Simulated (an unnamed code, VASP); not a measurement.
## One calculation of MnS, two programs

```
Mn S
1.0
     0.00000    2.61225    2.61225
     5.22450    2.61225    2.61225
     5.22450    5.22450    0.00000
Mn S
2 2
Direct
  0.00000 0.00000 0.00000
  0.00000 0.00000 0.50000
  0.50000 0.50000 0.00000
  0.50000 0.50000 0.50000
```

Alike in both runs: task single point; functional LDA; k mesh 6 × 6 × 6; occupations gaussian, width 0.05 eV; collinear spin; Hubbard terms Mn d U = 1.0 eV.

|  | VASP | unnamed code |
| --- | --- | --- |
| version | VASP 6.6.1 | unnamed code |
| potentials or method | VASP PAW LDA potentials, release 64 (Mn_pv, S) | scalar-relativistic, plane waves, PAW |
| plane-wave cutoff (eV) | 500 | 420 |
| valence electrons in the cell | 38 | 42 |

```tsv
	VASP	unnamed code	unnamed code less VASP
gap on the k mesh at the Fermi level (eV)	none	none	-
pressure (GPa)	-8.6	-8.1	+0.52
net moment per atom (μB)	0.00	0.00	0.000
size of the moment on the site where the two differ most (μB)	4.31	4.27	-0.033
```

LDA's correlation is that of Perdew and Zunger in VASP and of Perdew and Wang (1992) in the unnamed code. Site moments also hang on the region over which each program counts them. The programs project onto different local orbitals, so the same U acts differently, and such runs can settle in different states. A gap of «none» marks a metal or a gap that the smearing closes. VASP's potentials hold 38 valence electrons a cell and the unnamed code's 42, so a difference there can come from the potentials and not from the codes. The unnamed code's warnings: filled band counts differ across k points, stress scf threshold loose.

Cost of the runs:

|  | VASP | unnamed code |
| --- | --- | --- |
| wall time | not given | 13 s |
| run on | 1 core | 2 threads |
| processor | Intel Xeon 8259CL | Intel Xeon 6975P-C (Granite Rapids) |
| launch command | `mpirun -np 1 vasp_std > vasp.out` | `dft run input.yaml --threads 2 --pin off --max-ram 3072MiB --backend cpu --events-out ev --progress --plain --runs-dir out` |

Each time is that of a single run on a host shared with other jobs, which can slow it. A run may also have computed things that aren't shown. The unnamed code was a development build. These times show the scale of the cost.
